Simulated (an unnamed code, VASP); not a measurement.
Two plane-wave programs on Sn2Bi2S

```
Sn Bi S
1.0
     5.43778    0.00000    0.00000
     0.00000    5.43778    0.00000
     0.00000    0.00000    8.41547
Sn Bi S
2 2 1
Direct
  0.50000 0.00000 0.00000
  0.00000 0.50000 0.00000
  0.50000 0.50000 0.67138
  0.50000 0.50000 0.32862
  0.50000 0.50000 0.00000
```

Alike in both runs: functional PBE; k mesh 8 × 8 × 6; occupations gaussian, width 0.1 eV; no spin polarisation.

The unnamed code relaxed the structure, and its values are those at the end. VASP's run is a single point on that final structure, the one shown.

```csv
,VASP,unnamed code
version,VASP 6.6.1,unnamed code
potentials or method,"VASP PAW PBE potentials, release 64 (Sn_d, Bi_d, S)","scalar-relativistic, plane waves, PAW"
plane-wave cutoff (eV),520,420
valence electrons in the cell,64,64
```

|  | VASP | unnamed code | unnamed code less VASP |
| --- | --- | --- | --- |
| gap on the k mesh at the Fermi level (eV) | none | none | - |
| pressure (GPa) | 0.0 | 0.0 | +0.04 |

A gap of «none» marks a metal or a gap that the smearing closes. The unnamed code's warnings: xc potential rough in thin density.

Spin-orbit coupling is off throughout.

Time and hardware:

|  | unnamed code | VASP |
| --- | --- | --- |
| wall time | 7.1 min | not given |
| run on | 1 thread | 1 core |
| processor | Intel Xeon at 2.5 GHz (Skylake/Cascade Lake) | Intel Xeon Platinum 8259CL (Skylake/Cascade Lake) |
| launch command | `dft run input.yaml --threads 1 --pin off --max-ram 2560MiB --backend cpu --events-out ev --progress --plain --runs-dir out` | `mpirun -np 1 vasp_std > vasp.out` |

Each run was timed once on a shared host, so it is rough. The unnamed code's time covers its whole relaxation, of 5 steps. The unnamed code was a development build. These times show the scale of the cost.
